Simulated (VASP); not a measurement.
# K4Al4O11 (a cell with a defect) in VASP: relaxation of the atoms with PBEsol

Aim: the relaxation of the atoms of K4Al4O11 (a cell with a defect) with PBEsol.

Program: VASP 6.6.1. These are calculated values, not measurements. Logs are shortened: lines on timing, memory, paths and dates and some standing lists are left out, and cuts for length are marked.

**1. The cell of the first run**

The cell holds a defect, 19 atoms: a = 7.734 Å, b = 7.734 Å, c = 3.867 Å, α = 90.00°, β = 90.00°, γ = 90.00°.

**2. Relaxation of the atoms, PBEsol**

INCAR

```
ALGO = Normal
EDIFF = 1E-7
EDIFFG = -0.03
ENCUT = 520
GGA = PS
GGA_COMPAT = F
IBRION = 2
ISIF = 2
ISMEAR = 1
LASPH = T
LCHARG = F
LREAL = F
LWAVE = F
NELM = 120
NELMIN = 4
NSW = 45
PREC = Accurate
SIGMA = 0.05
```

KPOINTS

```
k-points
0
Gamma
  2 2 3
```

POSCAR

```
K4Al4O11
1.0
    7.7340280000      0.0000000000      0.0000000000
    0.0000000000      7.7340280000      0.0000000000
    0.0000000000      0.0000000000      3.8670140000
K Al O
4 4 11
Direct
    0.0000000000      0.0000000000      0.0000000000
    0.0000000000      0.5000000000      0.0000000000
    0.5000000000      0.0000000000      0.0000000000
    0.5000000000      0.5000000000      0.0000000000
    0.2500000000      0.2500000000      0.5000000000
    0.2500000000      0.7500000000      0.5000000000
    0.7500000000      0.2500000000      0.5000000000
    0.7500000000      0.7500000000      0.5000000000
    0.2500000000      0.0000000000      0.5000000000
    0.0000000000      0.2500000000      0.5000000000
    0.2500000000      0.7500000000      0.0000000000
    0.2500000000      0.5000000000      0.5000000000
    0.0000000000      0.7500000000      0.5000000000
    0.7500000000      0.2500000000      0.0000000000
    0.7500000000      0.0000000000      0.5000000000
    0.5000000000      0.2500000000      0.5000000000
    0.7500000000      0.7500000000      0.0000000000
    0.7500000000      0.5000000000      0.5000000000
    0.5000000000      0.7500000000      0.5000000000
```

Potentials or basis: VASP PAW PBE potentials, release 64 (K_sv, Al, O).

The run is started by

```
> cat potpaw_PBE.64/K_sv/POTCAR potpaw_PBE.64/Al/POTCAR potpaw_PBE.64/O/POTCAR > POTCAR
> mpirun -np 1 vasp_std > vasp.out
```

OUTCAR:

```text
EDIFF = 1E-7
   EDIFFG = -0.03
   ENCUT = 520
   GGA = PS
   IBRION = 2
   ISIF = 2
   ISMEAR = 1
   LASPH = T
   LREAL = F
   NELM = 120
   NELMIN = 4
   NSW = 45
   PREC = Accurate

 ion  position               nearest neighbor table
   1  0.000  0.000  0.000-   9 2.73  10 2.73  11 2.73  13 2.73  14 2.73  15 2.73  17 2.73   9 2.73
                            10 2.73  13 2.73  15 2.73   5 3.35   6 3.35   7 3.35   8 3.35   8 3.35
   2  0.000  0.500  0.000-  10 2.73  11 2.73  12 2.73  13 2.73  14 2.73  17 2.73  18 2.73  10 2.73
                            12 2.73  13 2.73  18 2.73   5 3.35   6 3.35   7 3.35   8 3.35   8 3.35
   3  0.500  0.000  0.000-   9 2.73  11 2.73  14 2.73  15 2.73  16 2.73  17 2.73  19 2.73   9 2.73
                            15 2.73  16 2.73  19 2.73   5 3.35   6 3.35   7 3.35   8 3.35   8 3.35
   4  0.500  0.500  0.000-  11 2.73  12 2.73  14 2.73  16 2.73  17 2.73  18 2.73  19 2.73  12 2.73
                            16 2.73  18 2.73  19 2.73   5 3.35   6 3.35   7 3.35   8 3.35   8 3.35
   5  0.250  0.250  0.500-   9 1.93  10 1.93  12 1.93  16 1.93   1 3.35   2 3.35   3 3.35   4 3.35
                             1 3.35   2 3.35   3 3.35   4 3.35
   6  0.250  0.750  0.500-   9 1.93  11 1.93  12 1.93  13 1.93  19 1.93  11 1.93   3 3.35   4 3.35
                             1 3.35   1 3.35   2 3.35   3 3.35   4 3.35   2 3.35
   7  0.750  0.250  0.500-  10 1.93  14 1.93  15 1.93  16 1.93  18 1.93  14 1.93   3 3.35   4 3.35
                             1 3.35   1 3.35   2 3.35   3 3.35   4 3.35   2 3.35
   8  0.750  0.750  0.500-  13 1.93  15 1.93  17 1.93  18 1.93  19 1.93  17 1.93   3 3.35   4 3.35
                             1 3.35   1 3.35   2 3.35   3 3.35   4 3.35   2 3.35
   9  0.250  0.000  0.500-   5 1.93   6 1.93   1 2.73   3 2.73   1 2.73   3 2.73
  10  0.000  0.250  0.500-   5 1.93   7 1.93   1 2.73   2 2.73   1 2.73   2 2.73
  11  0.250  0.750  0.000-   6 1.93   6 1.93   3 2.73   4 2.73   1 2.73   2 2.73
  12  0.250  0.500  0.500-   5 1.93   6 1.93   2 2.73   4 2.73   2 2.73   4 2.73
  13  0.000  0.750  0.500-   6 1.93   8 1.93   1 2.73   2 2.73   1 2.73   2 2.73
  14  0.750  0.250  0.000-   7 1.93   7 1.93   3 2.73   4 2.73   1 2.73   2 2.73
  15  0.750  0.000  0.500-   7 1.93   8 1.93   1 2.73   3 2.73   1 2.73   3 2.73
  16  0.500  0.250  0.500-   5 1.93   7 1.93   3 2.73   4 2.73   3 2.73   4 2.73
  17  0.750  0.750  0.000-   8 1.93   8 1.93   3 2.73   4 2.73   1 2.73   2 2.73
  18  0.750  0.500  0.500-   7 1.93   8 1.93   2 2.73   4 2.73   2 2.73   4 2.73
  19  0.500  0.750  0.500-   6 1.93   8 1.93   3 2.73   4 2.73   3 2.73   4 2.73

  LATTYP: Found a simple tetragonal cell.
 ALAT       =     7.7340280000
 C/A-ratio  =     0.5000000000

  Lattice vectors:

 A1 = (   7.7340280000,   0.0000000000,   0.0000000000)
 A2 = (   0.0000000000,   7.7340280000,   0.0000000000)
 A3 = (   0.0000000000,   0.0000000000,   3.8670140000)

Analysis of symmetry for initial positions (statically):
=====================================================================
 Subroutine PRICEL returns:
 Original cell was already a primitive cell.

 Routine SETGRP: Setting up the symmetry group for a
 simple tetragonal supercell.

 Subroutine GETGRP returns: Found 16 space group operations
 (whereof  4 operations were pure point group operations)
[... 149 lines left out ...]
   EFERMI_NEDOS =   21; number of points for ismear=-14 and -15
   IALGO  =     38    algorithm
   IMIX   =      4    mixing-type and parameters
     AMIX     =   0.40;   BMIX     =  1.00
     AMIX_MAG =   1.60;   BMIX_MAG =  1.00
  volume/ion in A,a.u.               =      12.17        82.15
  Fermi-wavevector in a.u.,A,eV,Ry     =   1.293145  2.443691 22.752004  1.672225
  Thomas-Fermi vector in A             =   2.424809
   LORBIT       =      0    0 simple, 1 ext, 2 COOP (PROOUT), +10 PAW based schemes
   GGA     = PS    functional components
   LHFCALC =     F    Hartree Fock is set to
   AEXX    =    0.0000 exact exchange contribution
   IVDW    =     0    specifies the selected vdW correction
   LEPSILON=     F    determine dielectric tensor
   LRPA    =     F    only Hartree local field effects (RPA)
 conjugate gradient relaxation of ions
 non-spin polarized calculation
 Methfessel and Paxton  Order N= 1 SIGMA  =   0.05
  energy-cutoff  :      520.00
  volume of cell :      231.31
 maximum number of plane-waves:      6266
 NGX is ok and might be reduce to    60
   NGX = 29   NGY = 29   NGZ = 15

--------------------------------------- Ionic step        1  -------------------------------------------

 number of electron     114.0000081 magnetization

 Free energy of the ion-electron system (eV)
  ---------------------------------------------------
  ext. energy  EPLUGINS =         0.00000000
  ---------------------------------------------------
  free energy    TOTEN  =      -110.70654626 eV

  energy without entropy =     -110.70355879  energy(sigma->0) =     -110.70555043

------------------------ aborting loop because EDIFF is reached ----------------------------------------

  FORCE on cell =-STRESS in cart. coord.  units (eV):
  Direction    XX          YY          ZZ          XY          YZ          ZX
  --------------------------------------------------------------------------------------
  -------------------------------------------------------------------------------------
  Total      -12.1193980    -12.1193980     -3.7619326     -0.0000000      0.0000000      0.0000000
  in kB      -83.9468501    -83.9468501    -26.0575976     -0.0000000      0.0000000      0.0000000
  external PRESSURE =     -64.6504326 kB  Pullay stress =       0.0000000 kB
[... 140 lines left out ...]
  FREE ENERGIE OF THE ION-ELECTRON SYSTEM (eV)
  ---------------------------------------------------
  free  energy   TOTEN  =      -111.2535648349 eV

  energy  without entropy=     -111.2425184245  energy(sigma->0) =     -111.24988270

[... ionic steps 4 to 7 ...]

--------------------------------------- Ionic step        8  -------------------------------------------

 number of electron     114.0000055 magnetization

------------------------ aborting loop because EDIFF is reached ----------------------------------------
[... 101 lines left out ...]
--------------------------------------- Ionic step       10  -------------------------------------------

 number of electron     114.0000053 magnetization

 Free energy of the ion-electron system (eV)
  ---------------------------------------------------
  ext. energy  EPLUGINS =         0.00000000
  ---------------------------------------------------
  free energy    TOTEN  =      -111.29761869 eV

  energy without entropy =     -111.28603349  energy(sigma->0) =     -111.29375696

 E-fermi :   1.5585     XC(G=0): -10.5861

 val. band max:        1.5515809123   @ k =   0.5000   0.5000   0.3333
 cond. band min:       1.5587945552   @ k =   0.5000   0.0000   0.0000
 fundamental gap:      0.0072136429
 Fermi energy:         1.5584679948

 k-point     1 :       0.0000    0.0000    0.0000
  band No.  band energies     occupation
      1     -24.8815      2.00000
      2     -24.8433      2.00000
      3     -24.8433      2.00000
      4     -24.8129      2.00000
      5     -15.7878      2.00000
      6     -15.4200      2.00000
[... 461 lines left out ...]
  FREE ENERGIE OF THE ION-ELECTRON SYSTEM (eV)
  ---------------------------------------------------
  free  energy   TOTEN  =      -111.2976186853 eV

  energy  without entropy=     -111.2860334949  energy(sigma->0) =     -111.29375696

 reached required accuracy - stopping structural energy minimisation
```

OSZICAR:

```text
N       E                     dE             d eps       ncg     rms          rms(c)
DAV:   1     0.859718234570E+03    0.85972E+03   -0.59747E+04   816   0.162E+03
DAV:   2    -0.506057529956E+02   -0.91032E+03   -0.88644E+03  1000   0.410E+02
DAV:   3    -0.117736410650E+03   -0.67131E+02   -0.65840E+02  1040   0.110E+02
DAV:   4    -0.119612438847E+03   -0.18760E+01   -0.18719E+01  1304   0.178E+01
[... 132 lines left out ...]
DAV:   4    -0.111297590843E+03   -0.99256E-03   -0.57710E-04   968   0.128E-01    0.497E-02
DAV:   5    -0.111297627843E+03   -0.37001E-04   -0.95273E-05  1000   0.501E-02    0.349E-02
DAV:   6    -0.111297618805E+03    0.90379E-05   -0.12051E-05  1040   0.217E-02    0.937E-03
DAV:   7    -0.111297618758E+03    0.47939E-07   -0.40702E-06   964   0.905E-03    0.480E-03
DAV:   8    -0.111297618685E+03    0.72211E-07   -0.60786E-07   984   0.378E-03
  10 F= -.11129762E+03 E0= -.11129376E+03  d E =-.279577E-03
```

Run time: 21 min. Hardware: 1 thread of Intel Xeon 8259CL, shared host; peak memory 0.37 GiB.

Results:

```yaml
Free_energy: -111.2976 eV
Energy_gained_by_relaxing: 31.1 meV/atom
Ionic_steps: 10
Pressure_after_relaxing: -5.4 GPa
Largest_force_after_relaxing: 0.021 eV/Å
Band_gap_on_the_k_mesh: zero (bands 57 and 58 overlap by 0.20 eV)
```

Forces on the atoms (eV/Å):
```
K   -0.015 -0.015  0.000
K   -0.015  0.015  0.000
K    0.015 -0.015  0.000
K    0.015  0.015  0.000
Al   0.000  0.000  0.000
Al   0.000  0.000  0.000
Al   0.000  0.000  0.000
Al   0.000  0.000  0.000
O    0.000  0.009  0.000
O    0.009  0.000  0.000
O    0.000  0.000  0.000
O    0.000 -0.009  0.000
O   -0.004  0.000  0.000
O    0.000  0.000  0.000
O    0.000 -0.004  0.000
O   -0.009  0.000  0.000
O    0.000  0.000  0.000
O    0.000  0.004  0.000
O    0.004  0.000  0.000
```

Stress tensor (GPa, compression positive):
```
-5.98  0.00  0.00
 0.00 -5.98  0.00
 0.00  0.00 -4.15
```

Step by step:
| step | energy change (eV) | largest force (eV/Å) | pressure (GPa) |
| --- | --- | --- | --- |
| 1 | 0.0000 | 1.8647 | -6.47 |
| 2 | -0.4774 | 0.7566 | -6.11 |
| 3 | -0.5470 | 0.4356 | -5.12 |
| 4 | -0.5590 | 0.4106 | -5.53 |
| 5 | -0.5598 | 0.4176 | -5.46 |
| 6 | -0.5859 | 0.1504 | -5.36 |
| 7 | -0.5896 | 0.0966 | -5.28 |
| 8 | -0.5908 | 0.0325 | -5.38 |
| 9 | -0.5908 | 0.0335 | -5.37 |
| 10 | -0.5911 | 0.0210 | -5.37 |

Final structure:
```
K Al O
1.0
     7.73403    0.00000    0.00000
     0.00000    7.73403    0.00000
     0.00000    0.00000    3.86701
K Al O
4 4 11
Direct
  0.99757 0.99757 0.00000
  0.99757 0.50243 0.00000
  0.50243 0.99757 0.00000
  0.50243 0.50243 0.00000
  0.25000 0.25000 0.50000
  0.25000 0.75000 0.50000
  0.75000 0.25000 0.50000
  0.75000 0.75000 0.50000
  0.25000 0.01809 0.50000
  0.01809 0.25000 0.50000
  0.25000 0.75000 0.00000
  0.25000 0.48191 0.50000
  0.00508 0.75000 0.50000
  0.75000 0.25000 0.00000
  0.75000 0.00508 0.50000
  0.48191 0.25000 0.50000
  0.75000 0.75000 0.00000
  0.75000 0.49492 0.50000
  0.49492 0.75000 0.50000
```

Levels at points of the mesh, in eV from the Fermi level:
| k point | band 53 | band 54 | band 55 | band 56 | band 57 | band 58 | band 59 | band 60 | band 61 | band 62 |
| --- | --- | --- | --- | --- | --- | --- | --- | --- | --- | --- |
| (0.00, 0.00, 0.00) | -0.46 | -0.42 | -0.42 | -0.35 | -0.12 | -0.04 | -0.04 | 0.56 | 3.26 | 6.82 |
| (0.50, 0.00, 0.00) | -0.63 | -0.50 | -0.45 | -0.34 | -0.21 | -0.20 | 0.00 | 0.20 | 3.52 | 7.04 |
| (0.50, 0.50, 0.00) | -0.52 | -0.52 | -0.47 | -0.28 | -0.02 | -0.02 | 0.07 | 0.18 | 3.60 | 7.72 |

Caveat: the k points lie up to 0.54 Å⁻¹ apart; the PAW data sets were made with another functional, which shifts forces and pressure a little.
